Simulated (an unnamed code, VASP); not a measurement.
# CuO in VASP and in the unnamed code

The input INCAR:

```
PREC = Accurate
ENCUT = 600
EDIFF = 1E-6
ISMEAR = 0
SIGMA = 0.1
LREAL = F
LASPH = T
NELM = 120
ALGO = Normal
ISIF = 2
LWAVE = F
LCHARG = F
GGA = PE
NBANDS = 25
GGA_COMPAT = F
```

KPOINTS

```
regular mesh
0
Gamma
  14 14 8
```

File POSCAR:

```
CuO
1.0
    2.8795009639      0.0000000000      0.0000000000
    0.0390727580      2.8792794796      0.0000000000
    0.0174953863      0.0172449008      5.1763391994
Cu O
2 2
Direct
    0.5000000000      0.0000000000      0.5000000000
    0.0000000000      0.5000000000      0.0000000000
    0.0015760300      0.9983282200      0.2501129000
    0.9984239700      0.0016717800      0.7498871000
```

Input for the unnamed code:

```yaml
crystal:
  lattice:
    - [2.8795009639, 0.0, 0.0]
    - [0.039072758, 2.8792794796, 0.0]
    - [0.0174953863, 0.0172449008, 5.1763391994]
  atoms:
    - { symbol: Cu, position: [0.5, 0.0, 0.5] }
    - { symbol: Cu, position: [0.0, 0.5, 0.0] }
    - { symbol: O, position: [0.00157603, 0.99832822, 0.2501129] }
    - { symbol: O, position: [0.99842397, 0.00167178, 0.7498871] }
basis:
  ecutwfc: 420
kpoints:
  mp_grid: { grid: [14, 14, 8] }
hamiltonian:
  xc: pbe
scf:
  occupations: { method: gaussian, width: 0.1 }
  mixing: { beta: 0.02 }
  max_iter: 120
  lower_state_search: "off"
  initial_density: { chi_scale: 0, normalization: atom }
output:
  forces: true
  stress: true
  eigenvalues: true
```

Alike in both runs: task single point; functional PBE; k mesh 14 × 14 × 8; occupations gaussian, width 0.1 eV; no spin polarisation.

|  | VASP | unnamed code |
| --- | --- | --- |
| version | VASP 6.6.1 | unnamed code |
| potentials or method | VASP PAW PBE potentials, release 64 (Cu, O) | scalar-relativistic, plane waves, PAW |
| plane-wave cutoff (eV) | 600 | 420 |
| valence electrons in the cell | 34 | 50 |

The unnamed code gave:

| Property | Result |
| --- | --- |
| gap on the k mesh at the Fermi level (eV) | none |
| pressure (GPa) | 5.8 |
| traceless stress, the component that is largest in VASP (GPa) | -1.15 |
| rms of the force components (eV/Å) | 0.005 |

Task: Which values does VASP return?

Result: gap on the k mesh at the Fermi level (eV): none; pressure (GPa): 6.4; traceless stress, the component that is largest in VASP (GPa): -0.82; rms of the force components (eV/Å): 0.005.

Atom by atom the forces differ by 0.001 eV/Å (rms over components). A gap of «none» marks a metal or a gap that the smearing closes. VASP's potentials hold 34 valence electrons a cell and the unnamed code's 50, so a difference there can come from the potentials and not from the codes.

Run times:

|  | VASP | unnamed code |
| --- | --- | --- |
| wall time | not given | 22 s |
| run on | 1 core | 1 thread |
| processor | virtual AMD Turin | AMD EPYC 9B45 (Zen 5) |
| launch command | `mpirun -np 1 vasp_std > vasp.out` | `dft run input.yaml --threads 1 --pin off --max-ram 2560MiB --backend cpu --events-out ev --progress --plain --runs-dir out` |

Each run was timed once on a shared host, so it is rough. A time includes anything else that the run computed. The unnamed code was a development build.
